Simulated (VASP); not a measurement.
# Al12HC in VASP: single point with PBEsol

Aim: the single point of Al12HC with PBEsol.

All numbers are computed with VASP 6.6.1; they aren't measurements. Logs are shortened: lines on timing, memory, paths and dates and some standing lists are left out, and cuts for length are marked.

## Step 1: The cell of the first run

The cell holds a slab with vacuum, 14 atoms: a = 5.728 Å, b = 5.728 Å, c = 16.677 Å, α = 90.00°, β = 90.00°, γ = 60.00°.

## Step 2: Single point, PBEsol

Contents of INCAR:

```
ALGO = Normal
EDIFF = 1E-6
ENCUT = 520
GGA = PS
GGA_COMPAT = F
ISIF = 2
ISMEAR = -1
LASPH = T
LCHARG = F
LREAL = F
LWAVE = F
NBANDS = 34
NELM = 120
NELMDL = -8
PREC = Accurate
SIGMA = 0.05
```

Contents of KPOINTS:

```
k-points
0
Gamma
  1 1 1
```

Contents of POSCAR:

```
Al12HC
1.0
    5.7275650000      0.0000000000      0.0000000000
    2.8637820000      4.9602170000      0.0000000000
    0.0000000000      0.0000000000     16.6765370000
Al C H
12 1 1
Direct
    0.1666666208      0.1666667003      0.0599644878
    0.6666667081      0.1666667003      0.0599644878
    0.1666666712      0.6666665995      0.0599644878
    0.6666667585      0.6666665995      0.0599644878
   -0.1740072345      0.3326324231      0.1888741649
    0.3254680337      0.3456745945      0.1876000395
   -0.1564738053      0.8224333734      0.1861261124
    0.3325050059      0.8224505097      0.1854485137
    0.0182840596     -0.0101066143      0.3152557392
    0.5126418911      0.0132619198      0.3100249170
   -0.0134491741      0.5070626950      0.3146325883
    0.5021580202      0.5149659783      0.3150165409
    0.1705348725      0.6520190548      0.3799435698
    0.4439996816      0.2755062934      0.3828075337
```

Potentials or basis: VASP PAW PBE potentials, release 64 (Al, C, H).

Started as:

```console
$ cat potpaw_PBE.64/Al/POTCAR potpaw_PBE.64/C/POTCAR potpaw_PBE.64/H/POTCAR > POTCAR
$ mpirun -np 1 vasp_gam > vasp.out
```

OUTCAR:

```text
EDIFF = 1E-6
   ENCUT = 520
   GGA = PS
   ISIF = 2
   ISMEAR = -1
   LASPH = T
   LREAL = F
   NELM = 120
   NELMDL = -8
   PREC = Accurate

 ion  position               nearest neighbor table
   1  0.167  0.167  0.060-   8 2.70   6 2.71   5 2.73   2 2.86   4 2.86   3 2.86   3 2.86   2 2.86
                             4 2.86
   2  0.667  0.167  0.060-   5 2.69   7 2.71   6 2.72   1 2.86   4 2.86   3 2.86   3 2.86   4 2.86
                             1 2.86
   3  0.167  0.667  0.060-   8 2.63   7 2.65   6 2.66   4 2.86   1 2.86   2 2.86   2 2.86   1 2.86
                             4 2.86
   4  0.667  0.667  0.060-   8 2.67   7 2.67   5 2.71   3 2.86   1 2.86   2 2.86   2 2.86   3 2.86
                             1 2.86
   5  0.826  0.333  0.189-  12 2.65  11 2.68   2 2.69   9 2.71   4 2.71   1 2.73   8 2.82   6 2.83
                             7 2.86   7 2.87   6 2.90   8 2.91
   6  0.325  0.346  0.188-  10 2.63   3 2.66  11 2.70   1 2.71   2 2.72  12 2.73   7 2.75   8 2.75
                             5 2.83   5 2.90   8 2.98   7 2.98
   7  0.844  0.822  0.186-  10 2.64   3 2.65  11 2.65   4 2.67   2 2.71   9 2.74   6 2.75   8 2.80
                             5 2.86   5 2.87   8 2.93   6 2.98
   8  0.333  0.822  0.185-   3 2.63  12 2.65   9 2.67   4 2.67   1 2.70   6 2.75  10 2.78   7 2.80
                             5 2.82   5 2.91   7 2.93   6 2.98
   9  0.018  0.990  0.315-  13 2.00   8 2.67   5 2.71   7 2.74  12 2.75  10 2.83  11 2.86  11 2.88
                            10 2.90  12 2.98
  10  0.513  0.013  0.310-  14 1.81   6 2.63   7 2.64   8 2.78  11 2.81   9 2.83  12 2.85  12 2.89
                             9 2.90  11 2.93
  11  0.987  0.507  0.315-  13 1.96   7 2.65   5 2.68   6 2.70  12 2.75  10 2.81   9 2.86   9 2.88
                            10 2.93  12 2.98
  12  0.502  0.515  0.315-  14 1.93  13 1.98   8 2.65   5 2.65   6 2.73   9 2.75  11 2.75  10 2.85
                            10 2.89  11 2.98   9 2.98
  13  0.171  0.652  0.380-  11 1.96  12 1.98   9 2.00
  14  0.444  0.276  0.383-  10 1.81  12 1.93

  LATTYP: Found a hexagonal cell.
 ALAT       =     5.7275649303
 C/A-ratio  =     2.9116277516

  Lattice vectors:

 A1 = (  -2.8637820000,  -4.9602170000,   0.0000000000)
 A2 = (   5.7275650000,   0.0000000000,   0.0000000000)
 A3 = (   0.0000000000,   0.0000000000,  16.6765370000)

Analysis of symmetry for initial positions (statically):
=====================================================================
 Subroutine PRICEL returns:
 Original cell was already a primitive cell.

 Routine SETGRP: Setting up the symmetry group for a
 hexagonal supercell.

 Subroutine GETGRP returns: Found  1 space group operations
 (whereof  1 operations were pure point group operations)
 out of a pool of 24 trial point group operations.

[... 133 lines left out ...]
     AMIX     =   0.40;   BMIX     =  1.00
     AMIX_MAG =   1.60;   BMIX_MAG =  1.00
  volume/ion in A,a.u.               =      33.84       228.37
  Fermi-wavevector in a.u.,A,eV,Ry     =   0.724120  1.368389  7.134213  0.524350
  Thomas-Fermi vector in A             =   1.814509
   LORBIT       =      0    0 simple, 1 ext, 2 COOP (PROOUT), +10 PAW based schemes
   GGA     = PS    functional components
   LHFCALC =     F    Hartree Fock is set to
   AEXX    =    0.0000 exact exchange contribution
   IVDW    =     0    specifies the selected vdW correction
   LEPSILON=     F    determine dielectric tensor
   LRPA    =     F    only Hartree local field effects (RPA)
 non-spin polarized calculation
  energy-cutoff  :      520.00
  volume of cell :      473.78
 maximum number of plane-waves:      6398
 NGX is ok and might be reduce to    42

 number of electron      41.0000000 magnetization

 Free energy of the ion-electron system (eV)
  ---------------------------------------------------
  ext. energy  EPLUGINS =         0.00000000
  ---------------------------------------------------
  free energy    TOTEN  =       -63.77447476 eV

  energy without entropy =      -63.70414614  energy(sigma->0) =      -63.73931045

 E-fermi :   0.5015     XC(G=0):  -5.4016

 val. band max:        0.1258030603   @ k =   0.0000   0.0000   0.0000
 cond. band min:       0.5014970858   @ k =   0.0000   0.0000   0.0000
 fundamental gap:      0.3756940256
 Fermi energy:         0.5014800342

 k-point     1 :       0.0000    0.0000    0.0000
  band No.  band energies     occupation
      1     -10.7362      2.00000
      2      -9.3926      2.00000
      3      -7.1354      2.00000
      4      -5.3798      2.00000
      5      -4.4709      2.00000
      6      -4.2836      2.00000
[... 24 lines left out ...]
     31       4.7587      0.00000
     32       5.1479      0.00000
 [bands above 32 left out]

------------------------ aborting loop because EDIFF is reached ----------------------------------------

  FORCE on cell =-STRESS in cart. coord.  units (eV):
  Direction    XX          YY          ZZ          XY          YZ          ZX
  --------------------------------------------------------------------------------------
  -------------------------------------------------------------------------------------
  Total        1.3093990      2.9538681      0.0875032      3.1404714     -0.0099048     -0.0069285
  in kB        4.4279837      9.9890711      0.2959088     10.6201060     -0.0334949     -0.0234302
  external PRESSURE =       4.9043212 kB  Pullay stress =       0.0000000 kB

 VOLUME and BASIS-vectors are now :
 -----------------------------------------------------------------------------
  energy-cutoff  :      520.00
  volume of cell :      473.78
      direct lattice vectors                 reciprocal lattice vectors
     5.727565000  0.000000000  0.000000000     0.174594265 -0.100802024  0.000000000
     2.863782000  4.960217000  0.000000000     0.000000000  0.201604083  0.000000000
     0.000000000  0.000000000 16.676537000     0.000000000  0.000000000  0.059964488

 POSITION                                       TOTAL-FORCE (eV/Angst)
 -----------------------------------------------------------------------------------
      1.43189      0.82670      1.00000         0.416200      0.242840      0.277666
      4.29567      0.82670      1.00000        -0.519649     -0.053852     -0.039634
      2.86378      3.30681      1.00000        -0.043672     -0.250405     -0.475739
      5.72757      3.30681      1.00000         0.148358      0.063624      0.211831
      5.68351      1.64993      3.14977         0.000354     -0.001413     -0.002022
      2.85408      1.71462      3.12852        -0.000637     -0.004045     -0.002464
      7.18662      4.07945      3.10394        -0.003387      0.001869     -0.002784
      4.25976      4.07953      3.09264         0.004096      0.003116     -0.002658
      2.93956      4.91009      5.25737         0.000073      0.013827      0.001697
      2.97417      0.06578      5.17014        -0.001156      0.001075      0.010432
      7.10265      2.51514      5.24698        -0.014013     -0.007426     -0.000459
      4.35089      2.55434      5.25338         0.014288     -0.008109      0.001734
      2.84399      3.23416      6.33614         0.000564      0.001407      0.022284
      3.33203      1.36657      6.38390        -0.001419     -0.002507      0.000118
 -----------------------------------------------------------------------------------
    total drift:                                0.000044      0.000006      0.000118

  FREE ENERGIE OF THE ION-ELECTRON SYSTEM (eV)
  ---------------------------------------------------
  free  energy   TOTEN  =       -63.7744747598 eV

  energy  without entropy=      -63.7041461364  energy(sigma->0) =      -63.73931045
```

It took 63 s on 1 thread of Intel Xeon 8481C, shared host; peak memory 0.6 GiB.

What came out:

```
Free energy            : -63.7745 eV
Largest force          : 0.556 eV/Å
Band gap on the k mesh : zero (an odd number of electrons rules out a gap without spin polarisation)
```

Forces in eV/Å, atoms in the order of the input:
```
Al   0.416  0.243  0.278
Al  -0.520 -0.054 -0.040
Al  -0.044 -0.250 -0.476
Al   0.148  0.064  0.212
Al   0.000 -0.001 -0.002
Al  -0.001 -0.004 -0.002
Al  -0.003  0.002 -0.003
Al   0.004  0.003 -0.003
Al   0.000  0.014  0.002
Al  -0.001  0.001  0.010
Al  -0.014 -0.007  0.000
Al   0.014 -0.008  0.002
C    0.001  0.001  0.022
H   -0.001 -0.003  0.000
```

Levels at points of the mesh, in eV from the Fermi level:
```
           k point  band 16  band 17  band 18  band 19  band 20  band 21  band 22  band 23  band 24  band 25
(0.00, 0.00, 0.00)    -2.42    -1.49    -1.29    -1.20    -0.38     0.00     0.37     0.48     1.82     2.07
```

Caveat: the k points lie up to 1.27 Å⁻¹ apart, too coarse for converged energies and pressures of a metal; there is no dipole correction, which matters where the two faces differ; the PAW data sets were made with another functional, which shifts forces and pressure a little.

The gap in the log of VASP goes by the Fermi energy; the results here count the filled bands.